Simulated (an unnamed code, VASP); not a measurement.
**YN: VASP beside the unnamed code**

```xyz
2
Lattice="0.0000 2.4775 2.4406 2.4775 0.0000 2.4406 2.4775 2.4775 0.0000" Properties=species:S:1:pos:R:3 pbc="T T T"
Y     0.0000    0.0000    0.0000
N     2.4775    2.4775    2.4406
```

Alike in both runs: task single point; functional PBE; k mesh 10 × 10 × 10; occupations gaussian, width 0.01 eV; no spin polarisation.

|  | VASP | unnamed code |
| --- | --- | --- |
| version | VASP 6.6.1 | unnamed code |
| potentials or method | VASP PAW PBE potentials, release 64 (Y_sv, N), cutoff 600 eV | scalar-relativistic, plane waves, PAW |
| valence electrons in the cell | 16 | 16 |

|  | VASP | unnamed code | unnamed code less VASP |
| --- | --- | --- | --- |
| gap on the k mesh at the Fermi level (eV) | 0.16 | 0.16 | 0.000 |
| least direct gap on the mesh (eV) | 0.60 | 0.60 | +0.001 |

With one functional, cell and mesh, what is left measures potentials, basis and numerics.

Run times:

|  | VASP | unnamed code |
| --- | --- | --- |
| wall time | not given | 0.95 s |
| run on | 1 core | 4 threads |
| processor | AMD EPYC 7R43 (Zen 3) | Arm Neoverse V1 |
| launch command | `mpirun -np 1 vasp_std > vasp.out` | `dft run input.yaml --threads 4 --pin off --max-ram 10240MiB --backend cpu --events-out ev --progress --plain --runs-dir out` |

Each run was timed once on a host shared with other jobs, which can slow it. A time includes anything else that the run computed. The unnamed code was a development build. These times show the scale of the cost.
